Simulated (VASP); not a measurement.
Set up this calculation in VASP 6.6.1, as the native input.

| Quantity | Value |
| --- | --- |
| Task | single point |
| Functional | PBE |
| Dispersion | D3(BJ) |
| Potentials or basis | VASP PAW PBE potentials, release 64 (S, Zr_sv, As) |
| Cutoff | 400 eV |
| k mesh | 12 × 12 × 1 |
| Occupations | gaussian, width 0.04 eV |
| Spin | no spin polarisation |
| Dipole correction | yes |
| Further INCAR settings | ALGO = Normal; EDIFF = 1e-06; NBANDS = 25; NELMDL = -8 |

The structure of ZrAs2S2 (an interface model) lies in POSCAR:

```
ZrAs2S2
1.0
    3.5708954575      0.0000000000      0.0000000000
   -1.7854477287      3.0924861804      0.0000000000
    0.0000000000      0.0000000000     22.5000000000
S Zr As
2 1 2
Direct
    0.3333333333      0.6666666667      0.3381617437
    0.6666666667      0.3333333333      0.4713760307
    0.0000000000      0.0000000000      0.4045188067
    0.3333333333      0.6666666667      0.5942402160
    0.0000000000      0.0000000000      0.6561476473
```

One way to write it, as run:

INCAR

```
PREC = Accurate
ENCUT = 400
EDIFF = 1E-6
ISMEAR = 0
SIGMA = 0.04
LREAL = F
LASPH = T
NELM = 120
ALGO = Normal
ISIF = 2
LWAVE = F
LCHARG = F
LDIPOL = T
IDIPOL = 3
DIPOL = 0.5 0.5 0.493
GGA = PE
IVDW = 12
NBANDS = 25
GGA_COMPAT = F
NELMDL = -8
```

KPOINTS

```
regular mesh
0
Gamma
  12 12 1
```

Potentials or basis: VASP PAW PBE potentials, release 64 (S, Zr_sv, As).

Run with:

```sh
$ cat potpaw_PBE.64/S/POTCAR potpaw_PBE.64/Zr_sv/POTCAR potpaw_PBE.64/As/POTCAR > POTCAR
$ mpirun -np 1 vasp_std > vasp.out
```

Results of the run:

```
Largest force              : 0.079 eV/Å
Band gap on the k mesh     : 0.11 eV (least direct gap 0.93 eV)
Dispersion energy per atom : -0.305 eV
```

It took 4 min on 1 thread of Intel Xeon 8481C (shared host), peak memory 0.33 GiB.
